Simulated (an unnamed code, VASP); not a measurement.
# Mn3Sb in VASP and in the unnamed code

Contents of INCAR:

```
  PREC = Accurate
  ENCUT = 600
  EDIFF = 1E-7
  ISMEAR = 0
  SIGMA = 0.1
  LREAL = F
  LASPH = T
  NELM = 150
  ALGO = Fast
  ISIF = 3
  LWAVE = F
  LCHARG = F
  ISPIN = 2
  MAGMOM = 2.98 2.98 2.98 -0.17
  LORBIT = 11
  LMAXMIX = 4
  GGA = PS
  IBRION = 2
  NSW = 100
  EDIFFG = -0.05
```

KPOINTS

```
regular mesh
0
Gamma
  6 6 6
```

File POSCAR:

```
Mn3Sb
1.0
    4.0017000000      0.0000000000      0.0000000000
    0.0000000000      4.0017000000      0.0000000000
    0.0000000000      0.0000000000      4.0017000000
Mn Sb
3 1
Direct
    0.0000000000      0.5000000000      0.5000000000
    0.5000000000      0.0000000000      0.5000000000
    0.5000000000      0.5000000000      0.0000000000
    0.0000000000      0.0000000000      0.0000000000
```

Input for the unnamed code:

```yaml
crystal:
  lattice:
    - [4.0017, 0.0, 0.0]
    - [0.0, 4.0017, 0.0]
    - [0.0, 0.0, 4.0017]
  atoms:
    - { symbol: Mn, position: [0.0, 0.5, 0.5], spin: 2.98 }
    - { symbol: Mn, position: [0.5, 0.0, 0.5], spin: 2.98 }
    - { symbol: Mn, position: [0.5, 0.5, 0.0], spin: 2.98 }
    - { symbol: Sb, position: [0.0, 0.0, 0.0], spin: -0.17 }
basis:
  ecutwfc: 420
kpoints:
  mp_grid: { grid: [6, 6, 6] }
hamiltonian:
  xc: pbesol
scf:
  occupations: { method: gaussian, width: 0.1 }
output:
  forces: true
  stress: true
  eigenvalues: true
  populations: true
magnetization:
  spin_polarized: true
relax:
  adjacent_minimum: "off"
  f_tol: 0.05
  max_steps: 80
  cell: { stress_tol: 0.5 }
```

Alike in both runs: task relaxation of cell and atoms; functional PBEsol; k mesh 6 × 6 × 6; occupations gaussian, width 0.1 eV; collinear spin.

```csv
,VASP,unnamed code
version,VASP 6.6.1,unnamed code
potentials or method,"VASP PAW PBE potentials, release 64 (Mn_pv, Sb)","scalar-relativistic, plane waves, PAW"
plane-wave cutoff (eV),600,420
valence electrons in the cell,44,60
```

The unnamed code gave:

| Property | Result |
| --- | --- |
| gap on the k mesh at the Fermi level, each at its own relaxed structure (eV) | none |
| net moment per atom (μB) | 1.50 |
| size of the moment on the site where the two differ most (μB) | 0.06 |
| relaxed volume (Å³/atom) | 13.27 |
| relaxed length of the cell vector where the two differ most in proportion (Å) | 3.758 |

Problem. What did VASP give for the same quantities?

Solution. gap on the k mesh at the Fermi level, each at its own relaxed structure (eV): none; net moment per atom (μB): 1.51; size of the moment on the site where the two differ most (μB): 0.09; relaxed volume (Å³/atom): 13.28; relaxed length of the cell vector where the two differ most in proportion (Å): 3.759.

VASP's potentials were made for PBE, not for PBEsol. Site moments also hang on the region over which each program counts them. A gap of «none» marks a metal or a gap that the smearing closes. VASP's potentials hold 44 valence electrons a cell and the unnamed code's 60, so a difference there can come from the potentials and not from the codes.

Spin-orbit coupling is off throughout. Noted on VASP's run: the volume moved by over 15 %.

How long it took:

|  | VASP | unnamed code |
| --- | --- | --- |
| wall time | not given | 49 s |
| run on | 1 core | 1 thread |
| processor | Intel Xeon Platinum 8259CL (Skylake/Cascade Lake) | Arm Neoverse V2 |
| launch command | `mpirun -np 1 vasp_std > vasp.out` | `dft run input.yaml --threads 1 --pin off --max-ram 2560MiB --backend cpu --events-out ev --progress --plain --runs-dir out` |

Each time is that of a single run on a shared host, so it is rough. The unnamed code's time covers its whole relaxation, of 6 steps. The unnamed code was a development build.
